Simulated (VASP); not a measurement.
A run of VASP 6.6.1:

The input INCAR:

```
PREC = Accurate
ENCUT = 600
EDIFF = 1E-6
ISMEAR = 1
SIGMA = 0.05
LREAL = F
LASPH = T
NELM = 120
ALGO = Normal
ISIF = 2
LWAVE = F
LCHARG = F
NBANDS = 26
GGA_COMPAT = F
```

Contents of KPOINTS:

```
Automatic mesh
0
Gamma
  6 4 4
```

Contents of POSCAR:

```
HfOs
1.0
    3.2025039210      0.0000000000      0.0000000000
    0.0000000000      4.5291828780      0.0000000000
    0.0000000000      0.0000000000      4.5291828780
Hf Os
2 2
Direct
    0.0000000000      0.0000000000      0.0000000000
    0.0000000000      0.5000000000      0.5000000000
    0.5000000000      0.0000000000      0.5000000000
    0.5000000000      0.5000000000      0.0000000000
```

Potentials or basis: VASP PAW LDA potentials, release 64 (Hf_pv, Os).

Run with:

```bash
$ cat potpaw_LDA.64/Hf_pv/POTCAR potpaw_LDA.64/Os/POTCAR > POTCAR
$ mpirun -np 1 vasp_std > vasp.out
```

Hardware: 1 thread of Intel(R) Xeon(R) Processor (Emerald Rapids) (shared host).

Estimate the wall time of this run.

It took 36 s on 1 thread of Intel(R) Xeon(R) Processor (Emerald Rapids) (shared host), peak memory 0.19 GiB. Counts: scf iterations 12, k points 24.
